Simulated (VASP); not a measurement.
# C (Pm-3m) in VASP: single point with r2SCAN

Aim: the single point of C with r2SCAN.

Everything below comes from runs of VASP 6.6.1. Logs are shortened: lines on timing, memory, paths and dates and some standing lists are left out, and cuts for length are marked.

**1. The cell of the first run**

It takes space group Pm-3m (No. 221, cubic). Conventional cell: a = 1.746 Å, b = 1.746 Å, c = 1.746 Å, α = 90.00°, β = 90.00°, γ = 90.00°. C (site symmetry m-3m) has 6 C at 1.75 Å within 2.3 Å.

**2. Single point, r2SCAN (5.32 Å³/atom)**

Contents of POSCAR:

```
C
1.0
    1.7460475177      0.0000000000      0.0000000000
    0.0000000000      1.7460475177      0.0000000000
    0.0000000000      0.0000000000      1.7460475177
C
1
Direct
    0.0000000000      0.0000000000      0.0000000000
```

Contents of INCAR.step1:

```
SYSTEM = C
PREC = Accurate
ENCUT = 660
ISMEAR = -1
SIGMA = 0.1
LREAL = .False.
LASPH = .True.
NELM = 120
NBANDS = 8
GGA = PE
ALGO = Normal
EDIFF = 1E-5
LWAVE = .True.
LCHARG = .False.
GGA_COMPAT = .False.
```

Contents of INCAR.step2:

```
SYSTEM = C
PREC = Accurate
ENCUT = 660
EDIFF = 1E-6
ISMEAR = -1
SIGMA = 0.1
LREAL = .False.
LASPH = .True.
NELM = 120
ALGO = Normal
ISIF = 2
LWAVE = .False.
LCHARG = .True.
METAGGA = R2SCAN
LMIXTAU = .True.
LELF = .True.
LVHAR = .True.
NBANDS = 8
ISTART = 1
GGA_COMPAT = .False.
```

Contents of KPOINTS:

```
Automatic mesh
0
Gamma
  20 20 20
  0 0 0
```

Potentials or basis: VASP PAW PBE potentials, release 64 (C).

Command:

```bash
$ cat potpaw_PBE.64/C/POTCAR > POTCAR
$ cp INCAR.step1 INCAR
$ mpirun -np 1 vasp_std > vasp.out
$ cp INCAR.step2 INCAR
$ mpirun -np 1 vasp_std > vasp.out
```

OUTCAR:

```text
SYSTEM = C
   PREC = Accurate
   ENCUT = 660
   EDIFF = 1E-6
   ISMEAR = -1
   LREAL = .False.
   LASPH = .True.
   NELM = 120
   ISIF = 2
   METAGGA = R2SCAN
   ISTART = 1

 ion  position               nearest neighbor table
   1  0.000  0.000  0.000-

  LATTYP: Found a simple cubic cell.
 ALAT       =     1.7460475177

  Lattice vectors:

 A1 = (   1.7460475177,   0.0000000000,   0.0000000000)
 A2 = (   0.0000000000,   1.7460475177,   0.0000000000)
 A3 = (   0.0000000000,   0.0000000000,   1.7460475177)

Analysis of symmetry for initial positions (statically):
=====================================================================
 Subroutine PRICEL returns:
 Original cell was already a primitive cell.

 Routine SETGRP: Setting up the symmetry group for a
 simple cubic supercell.

 Subroutine GETGRP returns: Found 48 space group operations
 (whereof 48 operations were pure point group operations)
 out of a pool of 48 trial point group operations.

The static configuration has the point symmetry O_h .

Analysis of symmetry for dynamics (positions and initial velocities):
=====================================================================
 Subroutine PRICEL returns:
 Original cell was already a primitive cell.

 Routine SETGRP: Setting up the symmetry group for a
 simple cubic supercell.

 Subroutine GETGRP returns: Found 48 space group operations
 (whereof 48 operations were pure point group operations)
 out of a pool of 48 trial point group operations.

The dynamic configuration has the point symmetry O_h .

 Subroutine INISYM returns: Found 48 space group operations
 (whereof 48 operations are pure point group operations),
 and found     1 'primitive' translations

----------------------------------------------------------------------------------------

                                     Primitive cell

  volume of cell :       5.3231

  direct lattice vectors                    reciprocal lattice vectors
     1.746047518  0.000000000  0.000000000     0.572722099  0.000000000  0.000000000
     0.000000000  1.746047518  0.000000000     0.000000000  0.572722099  0.000000000
     0.000000000  0.000000000  1.746047518     0.000000000  0.000000000  0.572722099

  length of vectors
     1.746047518  1.746047518  1.746047518     0.572722099  0.572722099  0.572722099

[... 77 lines left out ...]
   NELM   =    120;   NELMIN=  2; NELMDL=  0     # of ELM steps
   EDIFF  = 0.1E-05   stopping-criterion for ELM
   LREAL  =      F    real-space projection
   EDIFFG = 0.1E-04   stopping-criterion for IOM
   NSW    =      0    number of steps for IOM
   IBRION =     -1    ionic relax: 0-MD 1-quasi-New 2-CG
   NFREE  =      0    steps in history (QN), initial steepest desc. (CG)
   ISIF   =      2    stress and relaxation
   ISYM   =      2    0-nonsym 1-usesym 2-fastsym
   POTIM  = 0.5000    time-step for ionic-motion
   TEBEG  =    0.0;   TEEND  =   0.0 temperature during run
   PSTRESS=    0.0 pullay stress
   NELECT =       4.0000    total number of electrons
   NUPDOWN=      -1.0000    fix difference up-down
   EMIN   =  10.00;   EMAX   =-10.00  energy-range for DOS
   EFERMI =   0.00;   METHOD = LEGACY
   ISMEAR =    -1;   SIGMA  =   0.10  broadening in eV -4-tet -1-fermi 0-gaus
   EFERMI_NEDOS =   21; number of points for ismear=-14 and -15
   IALGO  =     38    algorithm
   IMIX   =      4    mixing-type and parameters
     AMIX     =   0.40;   BMIX     =  1.00
     AMIX_MAG =   1.60;   BMIX_MAG =  1.00
  volume/ion in A,a.u.               =       5.32        35.92
  Fermi-wavevector in a.u.,A,eV,Ry     =   1.488351  2.812576 30.139482  2.215189
  Thomas-Fermi vector in A             =   2.601397
   LORBIT       =      0    0 simple, 1 ext, 2 COOP (PROOUT), +10 PAW based schemes
   METAGGA = R2SCAN    functional components
   LHFCALC =     F    Hartree Fock is set to
   AEXX    =    0.0000 exact exchange contribution
   IVDW    =     0    specifies the selected vdW correction
   LEPSILON=     F    determine dielectric tensor
   LRPA    =     F    only Hartree local field effects (RPA)
 non-spin polarized calculation
  energy-cutoff  :      660.00
  volume of cell :        5.32
 maximum number of plane-waves:       216
 NGX is ok and might be reduce to    16

 number of electron       4.0000000 magnetization

 Free energy of the ion-electron system (eV)
  ---------------------------------------------------
  ext. energy  EPLUGINS =         0.00000000
  ---------------------------------------------------
  free energy    TOTEN  =        -7.01931710 eV

  energy without entropy =       -7.00860039  energy(sigma->0) =       -7.01395874

 E-fermi :  11.5297     XC(G=0): -15.1747

 val. band max:       11.4969579402   @ k =   0.2500   0.2500   0.1500
 cond. band min:      11.5325252455   @ k =   0.4500   0.4000   0.2000
 fundamental gap:      0.0355673053
 Fermi energy:        11.5297014373

 k-point     1 :       0.0000    0.0000    0.0000
  band No.  band energies     occupation
      1     -12.4730      2.00000
      2      22.0346      0.00000
      3      22.0346      0.00000
      4      22.0346      0.00000
      5      38.6377      0.00000
      6      38.6377      0.00000
      7      45.9611      0.00000
      8      72.1594      0.00000
[... 243 lines left out ...]
 k-point    24 :       0.2000    0.1000    0.0000
  band No.  band energies     occupation
      1     -10.3563      2.00000
      2      13.6847      0.00000
      3      20.7097      0.00000
      4      23.4306      0.00000
      5      42.6733      0.00000
      6      44.6712      0.00000
      7      49.3262      0.00000
      8      61.8771      0.00000

 [... further k-points ...]

------------------------ aborting loop because EDIFF is reached ----------------------------------------

  FORCE on cell =-STRESS in cart. coord.  units (eV):
  Direction    XX          YY          ZZ          XY          YZ          ZX
  --------------------------------------------------------------------------------------
  -------------------------------------------------------------------------------------
  Total        0.6449499      0.6449499      0.6449499      0.0000000      0.0000000      0.0000000
  in kB      194.1191533    194.1191533    194.1191533      0.0000000      0.0000000      0.0000000
  external PRESSURE =     194.1191533 kB  Pullay stress =       0.0000000 kB

 VOLUME and BASIS-vectors are now :
 -----------------------------------------------------------------------------
  energy-cutoff  :      660.00
  volume of cell :        5.32
      direct lattice vectors                 reciprocal lattice vectors
     1.746047518  0.000000000  0.000000000     0.572722099  0.000000000  0.000000000
     0.000000000  1.746047518  0.000000000     0.000000000  0.572722099  0.000000000
     0.000000000  0.000000000  1.746047518     0.000000000  0.000000000  0.572722099

 POSITION                                       TOTAL-FORCE (eV/Angst)
 -----------------------------------------------------------------------------------
      0.00000      0.00000      0.00000         0.000000      0.000000      0.000000
 -----------------------------------------------------------------------------------
    total drift:                               -0.000000      0.000000     -0.000000

  FREE ENERGIE OF THE ION-ELECTRON SYSTEM (eV)
  ---------------------------------------------------
  free  energy   TOTEN  =        -7.0193170969 eV

  energy  without entropy=       -7.0086003878  energy(sigma->0) =       -7.01395874
```

OUTCAR.step1:

```text
SYSTEM = C
   PREC = Accurate
   ENCUT = 660
   ISMEAR = -1
   LREAL = .False.
   LASPH = .True.
[... 479 lines left out ...]

 POSITION                                       TOTAL-FORCE (eV/Angst)
 -----------------------------------------------------------------------------------
      0.00000      0.00000      0.00000         0.000000      0.000000      0.000000
 -----------------------------------------------------------------------------------
    total drift:                               -0.000000      0.000000     -0.000000

  FREE ENERGIE OF THE ION-ELECTRON SYSTEM (eV)
  ---------------------------------------------------
  free  energy   TOTEN  =        -6.4537385682 eV

  energy  without entropy=       -6.4419917228  energy(sigma->0) =       -6.44786515
```

OSZICAR.step1:

```text
N       E                     dE             d eps       ncg     rms          rms(c)
DAV:   1    -0.385500188801E+01   -0.38550E+01   -0.30793E+03  5088   0.606E+02
DAV:   2    -0.646501334714E+01   -0.26100E+01   -0.25480E+01  5896   0.399E+01
DAV:   3    -0.647167896601E+01   -0.66656E-02   -0.66515E-02  5256   0.218E+00
DAV:   4    -0.647168004234E+01   -0.10763E-05   -0.10755E-05  6968   0.268E-02
DAV:   5    -0.647168004154E+01    0.80928E-09   -0.14951E-09  5096   0.159E-04    0.208E+00
DAV:   6    -0.645578245267E+01    0.15898E-01   -0.13374E-02  5056   0.758E-01    0.130E+00
DAV:   7    -0.645358992903E+01    0.21925E-02   -0.18707E-02  5000   0.959E-01    0.169E-01
DAV:   8    -0.645374057184E+01   -0.15064E-03   -0.28349E-04  4968   0.137E-01    0.183E-02
DAV:   9    -0.645373856825E+01    0.20036E-05   -0.18902E-05  5992   0.302E-02
   1 F= -.64537386E+01 E0= -.64478651E+01  d E =-.117468E-01
```

Run time: 27 s. Hardware: 1 thread of Intel Xeon 8481C, shared host; peak memory 0.12 GiB.

Results:

- Free energy: -7.0193 eV
- Pressure: 19.4 GPa
- Band gap on the k mesh: zero (bands 2 and 3 overlap by 13.37 eV)

Caveat: the cell stands under pressure; the PAW data sets were made with another functional, which shifts forces and pressure a little.

The gap in the log of VASP goes by the Fermi energy; the results here count the filled bands.